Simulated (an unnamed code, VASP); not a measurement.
NiO2 in VASP and in the unnamed code

```
Ni O
1.0
     2.40443   -1.38828   -0.00131
     2.40443    1.38828   -0.00131
    -1.58800    0.00000    4.61337
Ni O
1 2
Cartesian
  0.0000 0.0000 0.0000
  3.2064 0.0000 0.9372
  0.0145 0.0000 3.6735
```

Alike in both runs: functional r2SCAN; k mesh 12 × 12 × 6; occupations gaussian, width 0.02 eV; no spin polarisation.

The unnamed code relaxed the structure, and its values are those at the end. VASP's run is a single point on that final structure, the one shown.

|  | VASP | unnamed code |
| --- | --- | --- |
| version | VASP 6.6.1 | unnamed code |
| potentials or method | VASP PAW PBE potentials, release 64 (Ni_sv_GW, O), cutoff 660 eV | scalar-relativistic, plane waves, PAW |
| valence electrons in the cell | 30 | 30 |

The unnamed code gave:

```
gap on the k mesh at the Fermi level (eV) : 1.48
least direct gap on the mesh (eV)         : 1.69
pressure (GPa)                            : 0.0
rms of the force components (eV/Å)        : 0.001
```

Estimate VASP's values.

gap on the k mesh at the Fermi level (eV): 1.46; least direct gap on the mesh (eV): 1.67; pressure (GPa): -0.3; rms of the force components (eV/Å): 0.029.

VASP's potentials were made for PBE, not for r2SCAN. With one functional, cell and mesh, what is left measures potentials, basis and numerics.
